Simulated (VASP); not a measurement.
# MnZn (Pm-3m) in VASP: a series of runs

Runs on MnZn. Level: LDA. Tasks: single point.

All numbers are computed with VASP 6.6.1; they aren't measurements. Logs are shortened: lines on timing, memory, paths and dates and some standing lists are left out, and cuts for length are marked.

### 1 The cell of the first run

The structure is cubic, space group Pm-3m (No. 221). Conventional cell: a = 3.070 Å, b = 3.070 Å, c = 3.070 Å, α = 90.00°, β = 90.00°, γ = 90.00°. Mn (site symmetry m-3m) has 8 Zn at 2.66 Å and 6 Mn at 3.07 Å within 3.5 Å. Within 3.5 Å of Zn (site symmetry m-3m) lie 8 Mn at 2.66 Å and 6 Zn at 3.07 Å.

### 2 Single point, LDA, collinear spin, ferromagnetic start

File INCAR:

```
PREC     = Accurate       # precision mode
ENCUT    = 500            # plane-wave cutoff, eV
EDIFF    = 1E-6           # SCF threshold, eV
ISMEAR   = -1             # smearing method
SIGMA    = 0.03           # smearing width, eV
LREAL    = F              # projectors in reciprocal space
LASPH    = T              # aspherical terms in the spheres
NELM     = 200            # most SCF steps
ALGO     = Normal         # electronic algorithm
ISIF     = 2              # what is computed and relaxed
LWAVE    = F              # write WAVECAR
LCHARG   = F              # write CHGCAR
ISPIN    = 2              # spin polarisation
MAGMOM   = 4 0            # initial moments
LORBIT   = 11             # projections on sites
LMAXMIX  = 4              # l up to which the mixer works
NBANDS   = 24             # bands
GGA_COMPAT= F
```

File KPOINTS:

```
regular mesh
0
Gamma
  12 12 12
```

File POSCAR:

```
MnZn
1.0
    3.0700000000      0.0000000000      0.0000000000
    0.0000000000      3.0700000000      0.0000000000
    0.0000000000      0.0000000000      3.0700000000
Mn Zn
1 1
Direct
    0.0000000000      0.0000000000      0.0000000000
    0.5000000000      0.5000000000      0.5000000000
```

Potentials or basis: VASP PAW LDA potentials, release 64 (Mn_pv, Zn).

Run with:

```sh
> cat potpaw_LDA.64/Mn_pv/POTCAR potpaw_LDA.64/Zn/POTCAR > POTCAR
> mpirun -np 1 vasp_std > vasp.out
```

OUTCAR:

```text
PREC = Accurate
   ENCUT = 500
   EDIFF = 1E-6
   ISMEAR = -1
   LREAL = F
   LASPH = T
   NELM = 200
   ISIF = 2
   ISPIN = 2
   LORBIT = 11

 ion  position               nearest neighbor table
   1  0.000  0.000  0.000-   2 2.66   2 2.66   2 2.66   2 2.66   2 2.66   2 2.66   2 2.66   2 2.66

   2  0.500  0.500  0.500-   1 2.66   1 2.66   1 2.66   1 2.66   1 2.66   1 2.66   1 2.66   1 2.66

  LATTYP: Found a simple cubic cell.
 ALAT       =     3.0700000000

  Lattice vectors:

 A1 = (   3.0700000000,   0.0000000000,   0.0000000000)
 A2 = (   0.0000000000,   3.0700000000,   0.0000000000)
 A3 = (   0.0000000000,   0.0000000000,   3.0700000000)

Analysis of symmetry for initial positions (statically):
=====================================================================
 Subroutine PRICEL returns:
 Original cell was already a primitive cell.

 Routine SETGRP: Setting up the symmetry group for a
 simple cubic supercell.

 Subroutine GETGRP returns: Found 48 space group operations
 (whereof 48 operations were pure point group operations)
 out of a pool of 48 trial point group operations.

The static configuration has the point symmetry O_h .

Analysis of symmetry for dynamics (positions and initial velocities):
=====================================================================
 Subroutine PRICEL returns:
 Original cell was already a primitive cell.

 Routine SETGRP: Setting up the symmetry group for a
 simple cubic supercell.

 Subroutine GETGRP returns: Found 48 space group operations
 (whereof 48 operations were pure point group operations)
 out of a pool of 48 trial point group operations.

The dynamic configuration has the point symmetry O_h .

Analysis of structural, dynamic, and magnetic symmetry:
=====================================================================
 Subroutine PRICEL returns:
 Original cell was already a primitive cell.

 Routine SETGRP: Setting up the symmetry group for a
 simple cubic supercell.

 Subroutine GETGRP returns: Found 48 space group operations
 (whereof 48 operations were pure point group operations)
 out of a pool of 48 trial point group operations.

The overall configuration has the point symmetry O_h .

 Subroutine INISYM returns: Found 48 space group operations
 (whereof 48 operations are pure point group operations),
 and found     1 'primitive' translations

[... 111 lines left out ...]
   IALGO  =     38    algorithm
   IMIX   =      4    mixing-type and parameters
     AMIX     =   0.40;   BMIX     =  1.00
     AMIX_MAG =   1.60;   BMIX_MAG =  1.00
  volume/ion in A,a.u.               =      14.47        97.63
  Fermi-wavevector in a.u.,A,eV,Ry     =   1.559253  2.946560 33.079416  2.431268
  Thomas-Fermi vector in A             =   2.662638
   LORBIT       =     11    0 simple, 1 ext, 2 COOP (PROOUT), +10 PAW based schemes
   GGA     = CA    functional components
   LHFCALC =     F    Hartree Fock is set to
   AEXX    =    0.0000 exact exchange contribution
   IVDW    =     0    specifies the selected vdW correction
   LEPSILON=     F    determine dielectric tensor
   LRPA    =     F    only Hartree local field effects (RPA)
 spin polarized calculation
  energy-cutoff  :      500.00
  volume of cell :       28.93
 maximum number of plane-waves:       756
 NGX is ok and might be reduce to    24

 number of electron      24.9999987 magnetization       2.9660067

 Free energy of the ion-electron system (eV)
  ---------------------------------------------------
  ext. energy  EPLUGINS =         0.00000000
  ---------------------------------------------------
  free energy    TOTEN  =       -11.25258648 eV

  energy without entropy =      -11.25003960  energy(sigma->0) =      -11.25131304

 E-fermi :   4.9527     XC(G=0): -12.3641

 val. band max:        4.9448686201   @ k =   0.5000   0.2500   0.0000
 cond. band min:       4.9663568365   @ k =   0.5000   0.4167   0.0833
 fundamental gap:      0.0214882165
 Fermi energy:         4.9526567130

 spin component 1

 k-point     1 :       0.0000    0.0000    0.0000
  band No.  band energies     occupation
      1     -43.7845      1.00000
      2     -43.7845      1.00000
      3     -43.7845      1.00000
      4      -4.1835      1.00000
      5      -2.4914      1.00000
      6      -2.4914      1.00000
[... 637 lines left out ...]
     23      24.7103      0.00000
     24      26.4789      0.00000

 [... further k-points ...]

 spin component 2

 k-point     1 :       0.0000    0.0000    0.0000
  band No.  band energies     occupation
      1     -40.8848      1.00000
      2     -40.8848      1.00000
      3     -40.8848      1.00000
      4      -3.9424      1.00000
      5      -2.4698      1.00000
      6      -2.4698      1.00000
[... 637 lines left out ...]
     23      24.8322      0.00000
     24      27.1975      0.00000

 [... further k-points ...]

------------------------ aborting loop because EDIFF is reached ----------------------------------------

  FORCE on cell =-STRESS in cart. coord.  units (eV):
  Direction    XX          YY          ZZ          XY          YZ          ZX
  --------------------------------------------------------------------------------------
  -------------------------------------------------------------------------------------
  Total       -3.2043805     -3.2043805     -3.2043805     -0.0000000     -0.0000000     -0.0000000
  in kB     -177.4350995   -177.4350995   -177.4350995     -0.0000000     -0.0000000     -0.0000000
  external PRESSURE =    -177.4350995 kB  Pullay stress =       0.0000000 kB

 VOLUME and BASIS-vectors are now :
 -----------------------------------------------------------------------------
  energy-cutoff  :      500.00
  volume of cell :       28.93
      direct lattice vectors                 reciprocal lattice vectors
     3.070000000  0.000000000  0.000000000     0.325732899  0.000000000  0.000000000
     0.000000000  3.070000000  0.000000000     0.000000000  0.325732899  0.000000000
     0.000000000  0.000000000  3.070000000     0.000000000  0.000000000  0.325732899

 POSITION                                       TOTAL-FORCE (eV/Angst)
 -----------------------------------------------------------------------------------
      0.00000      0.00000      0.00000         0.000000      0.000000      0.000000
      1.53500      1.53500      1.53500         0.000000      0.000000      0.000000
 -----------------------------------------------------------------------------------
    total drift:                                0.000000      0.000000     -0.000000

  FREE ENERGIE OF THE ION-ELECTRON SYSTEM (eV)
  ---------------------------------------------------
  free  energy   TOTEN  =       -11.2525864755 eV

  energy  without entropy=      -11.2500396019  energy(sigma->0) =      -11.25131304

 total charge

# of ion       s       p       d       tot
------------------------------------------
    1        0.275   6.209   5.062  11.546
    2        0.621   0.514   9.718  10.854
--------------------------------------------------
tot          0.897   6.723  14.780  22.399

 magnetization (x)

# of ion       s       p       d       tot
------------------------------------------
    1        0.009   0.002   2.952   2.963
    2       -0.040  -0.050   0.027  -0.062
--------------------------------------------------
tot         -0.031  -0.048   2.979   2.900
```

stdout:

```text
POSCAR found type information on POSCAR MnZn
 POSCAR found :  2 types and       2 ions
 scaLAPACK will be used
 LDA part: xc-table for (Slater(with rela. corr.)+CA(PZ))
 , standard interpolation
 POSCAR, INCAR and KPOINTS ok, starting setup
 FFT: planning ... GRIDC
 FFT: planning ... GRID_SOFT
 FFT: planning ... GRID
 WAVECAR not read
 entering main loop
```

It took 49 s on 1 thread of Intel Xeon 8481C, shared host; peak memory 0.2 GiB.

What came out:

| Property | Result |
| --- | --- |
| Free energy | -11.2526 eV |
| Pressure | -17.7 GPa |
| Band gap on the k mesh | zero (filled and empty bands overlap) |
| Net moment | 2.97 μB per cell |
| Site moments | Mn +2.96; Zn -0.06 μB |
| Valence electrons inside the program's atomic spheres | Mn 11.55; Zn 10.85 |

Levels at points of the mesh, in eV from the Fermi level:
Spin up:
```tsv
k point	band 12	band 13	band 14	band 15	band 16	band 17
(0.00, 0.00, 0.00)	-1.11	-1.11	-1.11	6.14	6.14	6.14
(0.50, 0.00, 0.00)	-1.91	-1.91	-1.16	-0.09	11.21	11.21
(0.50, 0.50, 0.00)	-1.41	-1.24	-1.24	-0.63	2.75	3.62
(0.50, 0.50, 0.50)	-0.59	-0.59	2.74	4.73	4.73	4.73
```
Spin down:
```
           k point  band 9  band 10  band 11  band 12  band 13  band 14
(0.00, 0.00, 0.00)   -6.90    -0.42    -0.42     1.54     1.54     1.54
(0.50, 0.00, 0.00)   -4.69    -4.49    -0.34     0.43     0.43     1.51
(0.50, 0.50, 0.00)   -3.27    -0.99    -0.99    -0.30     1.07     1.07
(0.50, 0.50, 0.50)   -1.86    -1.86    -1.86     1.96     1.96     2.69
```

Caveat: the cell stands under tension.

### 3 Single point, LDA, collinear spin, ferromagnetic start

File INCAR:

```
PREC     = Accurate       # precision mode
ENCUT    = 500            # plane-wave cutoff, eV
EDIFF    = 1E-6           # SCF threshold, eV
ISMEAR   = -1             # smearing method
SIGMA    = 0.03           # smearing width, eV
LREAL    = False          # projectors in reciprocal space
LASPH    = True           # aspherical terms in the spheres
NELM     = 200            # most SCF steps
ALGO     = Normal         # electronic algorithm
ISIF     = 2              # what is computed and relaxed
LWAVE    = False          # write WAVECAR
LCHARG   = False          # write CHGCAR
ISPIN    = 2              # spin polarisation
MAGMOM   = 3 0            # initial moments
LORBIT   = 11             # projections on sites
LMAXMIX  = 4              # l up to which the mixer works
GGA      = CA             # functional
NBANDS   = 24             # bands
GGA_COMPAT= False
```

KPOINTS is that of step 2.

POSCAR is that of step 2.

Potentials or basis: VASP PAW LDA potentials, release 64 (Mn_pv, Zn).

Run with:

```sh
> cat potpaw_LDA.64/Mn_pv/POTCAR potpaw_LDA.64/Zn/POTCAR > POTCAR
> mpirun -np 1 vasp_std > vasp.out
```

OUTCAR:

```text
PREC = Accurate
   ENCUT = 500
   EDIFF = 1E-6
   ISMEAR = -1
   LREAL = False
   LASPH = True
   NELM = 200
   ISIF = 2
   ISPIN = 2
   LORBIT = 11
   GGA = CA

 ion  position               nearest neighbor table
   1  0.000  0.000  0.000-   2 2.66   2 2.66   2 2.66   2 2.66   2 2.66   2 2.66   2 2.66   2 2.66

   2  0.500  0.500  0.500-   1 2.66   1 2.66   1 2.66   1 2.66   1 2.66   1 2.66   1 2.66   1 2.66

  LATTYP: Found a simple cubic cell.
 ALAT       =     3.0700000000

  Lattice vectors:

[... 1511 lines left out ...]
  external PRESSURE =    -177.8463761 kB  Pullay stress =       0.0000000 kB

 VOLUME and BASIS-vectors are now :
 -----------------------------------------------------------------------------
  energy-cutoff  :      500.00
  volume of cell :       28.93
      direct lattice vectors                 reciprocal lattice vectors
     3.070000000  0.000000000  0.000000000     0.325732899  0.000000000  0.000000000
     0.000000000  3.070000000  0.000000000     0.000000000  0.325732899  0.000000000
     0.000000000  0.000000000  3.070000000     0.000000000  0.000000000  0.325732899

 POSITION                                       TOTAL-FORCE (eV/Angst)
 -----------------------------------------------------------------------------------
      0.00000      0.00000      0.00000         0.000000      0.000000      0.000000
      1.53500      1.53500      1.53500         0.000000      0.000000      0.000000
 -----------------------------------------------------------------------------------
    total drift:                                0.000000      0.000000     -0.000000

  FREE ENERGIE OF THE ION-ELECTRON SYSTEM (eV)
  ---------------------------------------------------
  free  energy   TOTEN  =       -11.2525864616 eV

  energy  without entropy=      -11.2500380914  energy(sigma->0) =      -11.25131228

 total charge

# of ion       s       p       d       tot
------------------------------------------
    1        0.275   6.209   5.062  11.546
    2        0.621   0.514   9.718  10.854
--------------------------------------------------
tot          0.897   6.723  14.780  22.399

 magnetization (x)

# of ion       s       p       d       tot
------------------------------------------
    1        0.009   0.002   2.952   2.963
    2       -0.040  -0.050   0.027  -0.062
--------------------------------------------------
tot         -0.031  -0.048   2.979   2.900
```

Wall time 58 s (1 thread of Intel Xeon 8481C, shared host); peak memory 0.2 GiB.

What came out:

* Free energy: -11.2526 eV
* Pressure: -17.8 GPa
* Band gap on the k mesh: zero (filled and empty bands overlap)
* Net moment: 2.97 μB per cell
* Site moments: Mn +2.96; Zn -0.06 μB
* Valence electrons inside the program's atomic spheres: Mn 11.55; Zn 10.85

Caveat: the cell stands under tension.

The gap in the log of VASP goes by the Fermi energy; the results here count the filled bands.